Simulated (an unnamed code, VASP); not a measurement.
**Two plane-wave programs on AlBiS3**

INCAR

```
SYSTEM = AlBiS3
PREC = Accurate
ENCUT = 520
EDIFF = 1E-7
ISMEAR = -1
SIGMA = 0.1
LREAL = .False.
LASPH = .True.
NELM = 60
ALGO = Normal
ISIF = 2
LWAVE = .False.
LCHARG = .False.
GGA = PE
NBANDS = 47
```

The input KPOINTS:

```
Automatic mesh
0
Gamma
  7 7 7
  0 0 0
```

The input POSCAR:

```
AlBiS3
1.0
    3.1333140000      5.4270530000      0.0000000000
   -3.1333140000      5.4270530000      0.0000000000
    0.0000000000     -3.6180350000      5.2045860000
Bi S Al
2 6 2
Direct
    0.0000000000      0.0000000000      0.0000000000
    0.5000000000      0.5000000000      0.5000000000
    0.4907000000      0.4354000000      0.8743000000
    0.9482000000      0.4907000000      0.8743000000
    0.4354000000      0.9482000000      0.8743000000
    0.4482000000      0.9354000000      0.3743000000
    0.9354000000      0.9907000000      0.3743000000
    0.9907000000      0.4482000000      0.3743000000
    0.2222000000      0.2222000000      0.6666000000
    0.7222000000      0.7222000000      0.1666000000
```

Input for the unnamed code:

```yaml
crystal:
  lattice:
    - [3.133314, 5.427053, 0.0]
    - [-3.133314, 5.427053, 0.0]
    - [0.0, -3.618035, 5.204586]
  atoms:
    - { symbol: Bi, position: [0.0, 0.0, 0.0] }
    - { symbol: Bi, position: [0.5, 0.5, 0.5] }
    - { symbol: S, position: [0.4907, 0.4354, 0.8743] }
    - { symbol: S, position: [0.9482, 0.4907, 0.8743] }
    - { symbol: S, position: [0.4354, 0.9482, 0.8743] }
    - { symbol: S, position: [0.4482, 0.9354, 0.3743] }
    - { symbol: S, position: [0.9354, 0.9907, 0.3743] }
    - { symbol: S, position: [0.9907, 0.4482, 0.3743] }
    - { symbol: Al, position: [0.2222, 0.2222, 0.6666] }
    - { symbol: Al, position: [0.7222, 0.7222, 0.1666] }
  symmetry: { tolerance: 0.0003 }
kpoints:
  mp_grid: { grid: [7, 7, 7], shift: [0, 0, 0] }
  band_path:
    path:
      - [0.49441735, -0.25279132, -0.24720868]
      - [0.0, -0.5, 0.0]
      - [0.0, 0.0, 0.0]
      - [0.37360434, -0.37360434, 0.0]
    npoints: 17
magnetization:
  spin_polarized: false
scf:
  occupations: { method: fermi_dirac }
  lower_state_search: "off"
  max_iter: 200
hamiltonian:
  pseudopotentials: { kind: paw }
  xc: pbe
basis:
  ecutwfc: 420
  fft_grid_basis: typed
output:
  forces: true
  stress: true
  eigenvalues: true
  bader: true
  populations: true
  elf: true
  write_potential: true
  volumetric_format: npy
  dos:
    e_range: [-12, 8]
    de: 0.05
    projected: { site_lists: { Al: [Al], Bi: [Bi], S: [S] } }
checkpoint:
  read: saved_state
```

Alike in both runs: task single point; functional PBE; k mesh 7 × 7 × 7; no spin polarisation.

|  | VASP | unnamed code |
| --- | --- | --- |
| version | VASP 6.6.1 | unnamed code |
| potentials or method | VASP PAW PBE potentials, release 64 (Bi_d, S, Al) | PAW plane waves |
| plane-wave cutoff (eV) | 520 | 420 |
| occupations | fermi-dirac, width 0.1 eV | fermi-dirac |
| valence electrons in the cell | 72 | 72 |

VASP gave:

| Quantity | Value |
| --- | --- |
| pressure (GPa) | 21.7 |
| traceless stress, the component that is largest in VASP (GPa) | -0.22 |
| rms of the force components (eV/Å) | 0.575 |

Q: Estimate the unnamed code's values.

A: Pressure (GPa): 21.9; traceless stress, the component that is largest in VASP (GPa): -0.19; rms of the force components (eV/Å): 0.581.

Atom by atom the forces differ by 0.007 eV/Å (rms over components). The unnamed code's warnings: structure snapped to symmetry.

Spin-orbit coupling is off throughout.
